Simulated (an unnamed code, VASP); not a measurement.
Ga2Sb2CO in VASP and in the unnamed code

INCAR

```
SYSTEM = Ga2Sb2CO
ALGO = Normal ; DIPOL = 0.5 0.5 0.348
EDIFF = 1E-6 ; ENCUT = 520
GGA = PE ; GGA_COMPAT = .False.
IDIPOL = 3 ; ISIF = 2
ISMEAR = 0 ; IVDW = 12
LASPH = .True. ; LCHARG = .True.
LDIPOL = .True. ; LELF = .True.
LREAL = .False. ; LVACPOTAV = .True.
LVHAR = .True. ; LWAVE = .False.
NBANDS = 42 ; NELM = 120
NELMDL = -8 ; PREC = Accurate
SIGMA = 0.1
```

File KPOINTS:

```
k-points
0
Gamma
  6 6 1
  0 0 0
```

The input POSCAR:

```
Ga2Sb2CO
1.0
    4.3343814647      0.0000000000      0.0000000000
   -2.1671907324      3.7536844581      0.0000000000
    0.0000000000      0.0000000000     23.6197422994
Sb Ga O C
2 2 1 1
Direct
    0.0000000000      0.0000000000      0.1693498578
    0.3333333333      0.6666666667      0.3259656336
    0.3333333333      0.6666666667      0.2068080104
    0.6666666667      0.3333333333      0.3585874135
    0.6666666667      0.5555555556      0.4898335533
    0.6666666667      0.5555555556      0.5385216375
```

Input for the unnamed code:

```yaml
crystal:
  lattice:
    - [4.3343814647, 0.0, 0.0]
    - [-2.1671907324, 3.7536844581, 0.0]
    - [0.0, 0.0, 23.6197422994]
  atoms:
    - { symbol: Sb, position: [0.0, 0.0, 0.1693498578] }
    - { symbol: Ga, position: [0.3333333333, 0.6666666667, 0.2068080104] }
    - { symbol: Sb, position: [0.3333333333, 0.6666666667, 0.3259656336] }
    - { symbol: Ga, position: [0.6666666667, 0.3333333333, 0.3585874135] }
    - { symbol: O, position: [0.6666666667, 0.5555555556, 0.4898335533] }
    - { symbol: C, position: [0.6666666667, 0.5555555556, 0.5385216375] }
basis:
  ecutwfc: 420
kpoints:
  mp_grid: { grid: [6, 6, 1] }
hamiltonian:
  xc: pbe
  pseudopotentials: { kind: paw, paw: { folder: soft_1 } }
  dispersion: d3bj
scf:
  occupations: { method: gaussian, width: 0.1 }
output:
  forces: true
  eigenvalues: true
efield:
  axis: 3
  dipole_correction: true
  ramp_width: 0.04
```

Alike in both runs: task single point; functional PBE; dispersion D3(BJ); k mesh 6 × 6 × 1; occupations gaussian, width 0.1 eV; no spin polarisation.

|  | VASP | unnamed code |
| --- | --- | --- |
| version | VASP 6.6.1 | unnamed code |
| potentials or method | VASP PAW PBE potentials, release 64 (Sb_d_GW, Ga_d, O, C) | scalar-relativistic, plane waves, PAW |
| plane-wave cutoff (eV) | 520 | 420 |
| valence electrons in the cell | 66 | 66 |

```tsv
	VASP	unnamed code	unnamed code less VASP
gap on the k mesh at the Fermi level (eV)	0.04	0.04	+0.001
least direct gap on the mesh (eV)	0.11	0.11	+0.004
rms of the force components (eV/Å)	0.231	0.499	+0.2683
```

One of these differences is far larger than is usual between the two programs; its cause wasn't traced.

Neither program's run includes spin-orbit coupling. Noted on VASP's run: the standard files for N, O and F lose accuracy on very short bonds.

Time and hardware:

- unnamed code: 36 s of wall time on 1 thread of an Arm Neoverse V1, started by `dft run input.yaml --threads 1 --pin off --max-ram 3072MiB --backend cpu --events-out ev --progress --plain --runs-dir out`.

Each run was timed once on a host shared with other jobs, which can slow it. A time includes anything else that the run computed. The unnamed code was a development build. These times show the scale of the cost.
